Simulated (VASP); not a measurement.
Input of a VASP 6.6.1 run:

File POSCAR:

```
HfN
1.0
    0.0000000000      2.2985325000      2.2590000000
    2.2985325000      0.0000000000      2.2590000000
    2.2985325000      2.2985325000      0.0000000000
Hf N
1 1
Direct
    0.0000000000      0.0000000000      0.0000000000
    0.5000000000      0.5000000000      0.5000000000
```

The input INCAR.step1:

```
SYSTEM = HfN
PREC = Accurate ; ENCUT = 520
ISMEAR = 0 ; SIGMA = 0.15
LREAL = .FALSE. ; LASPH = .TRUE.
NELM = 100 ; NBANDS = 14
GGA = PE ; ALGO = Normal
EDIFF = 1E-4 ; LWAVE = .TRUE.
LCHARG = .FALSE.
```

INCAR.step2

```
SYSTEM = HfN
PREC = Accurate ; ENCUT = 520
EDIFF = 1E-6 ; ISMEAR = 0
SIGMA = 0.15 ; LREAL = .FALSE.
LASPH = .TRUE. ; NELM = 100
ALGO = Normal ; ISIF = 2
LWAVE = .FALSE. ; LCHARG = .FALSE.
METAGGA = R2SCAN ; LMIXTAU = .TRUE.
NBANDS = 14 ; ISTART = 1
```

The input KPOINTS:

```
regular mesh
0
G
  18 18 18
  0 0 0
```

Potentials or basis: VASP PAW PBE potentials, release 64 (Hf_pv, N).

The run is started by

```sh
$ cat potpaw_PBE.64/Hf_pv/POTCAR potpaw_PBE.64/N/POTCAR > POTCAR
$ cp INCAR.step1 INCAR
$ mpirun -np 1 vasp_std > vasp.out
$ cp INCAR.step2 INCAR
$ mpirun -np 1 vasp_std > vasp.out
```

Task: What does it give for the pressure?

Result: -10.2 GPa.

Task: Estimate the band gap on the k mesh.

Result: Zero (an odd number of electrons rules out a gap without spin polarisation).

Stress tensor (GPa, compression positive):
```
-12.61   0.00   0.00
  0.00 -12.61   0.00
  0.00   0.00  -5.52
```

Caveat: the cell differs from its parent crystal (strain +0.0175 x Voigt [1, 1, 0, 0, 0, 0]); the stress differs along the axes, from -13 to -6 GPa; the PAW data sets were made with another functional, which shifts forces and pressure a little; spin-orbit coupling is left out, which moves the levels of the heavy elements; an odd number of electrons without spin polarisation forces a metal; a magnetic or distorted state may lie lower.

Cost: the r2SCAN single point behind this (2 atoms in its input) took 3.5 min on one MPI rank of Intel Xeon 6975P-C (Granite Rapids). The host was shared with other jobs.
